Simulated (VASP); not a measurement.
# CsCl: single point with PBEsol

Crystal: CsCl.

```
Cs Cl
1.0
     4.26715    0.00000    0.00000
     0.00000    4.26715    0.00000
     0.00000    0.00000    4.26715
Cs Cl
1 1
Direct
  0.00000 0.00000 0.00000
  0.50000 0.50000 0.50000
```

This cell differs from its parent crystal: I replaced by Cl, lengths x 0.942, strained.

```json
{
  "Program": "VASP 6.6.1",
  "Task": "single point",
  "Functional": "PBEsol",
  "Potentials or basis": "VASP PAW PBE potentials, release 64 (Cs_sv, Cl)",
  "Cutoff": "500 eV",
  "k mesh": "4 × 4 × 4",
  "Occupations": "gaussian, width 0.1 eV",
  "Spin": "no spin polarisation"
}
```

```yaml
Pressure: -1.8 GPa
Band_gap_on_the_k_mesh: 4.63 eV
```

Levels at points of the mesh, in eV from the valence-band top:
| k point | band 4 | band 5 | band 6 | band 7 | band 8 | band 9 | band 10 | band 11 | band 12 | band 13 |
| --- | --- | --- | --- | --- | --- | --- | --- | --- | --- | --- |
| (0.00, 0.00, 0.00) | -6.06 | -6.06 | 0.00 | 0.00 | 0.00 | 4.63 | 5.35 | 5.35 | 9.62 | 9.62 |
| (0.50, 0.00, 0.00) | -5.96 | -5.96 | -1.01 | -0.16 | -0.16 | 6.26 | 7.00 | 8.05 | 9.02 | 9.02 |
| (0.50, 0.50, 0.00) | -6.65 | -5.90 | -0.41 | -0.41 | -0.01 | 5.71 | 5.79 | 7.76 | 7.76 | 10.88 |
| (0.50, 0.50, 0.50) | -6.49 | -6.49 | -0.89 | -0.89 | -0.89 | 7.98 | 7.98 | 7.98 | 9.79 | 9.79 |

Wall time 16 s on 1 thread of Intel Xeon 8259CL (shared host), peak memory 0.18 GiB.

Caveat: the cell differs from its parent crystal (I replaced by Cl, lengths x 0.942, strained); the PAW data sets were made with another functional, which shifts forces and pressure a little; spin-orbit coupling is left out, which moves the levels of the heavy elements.
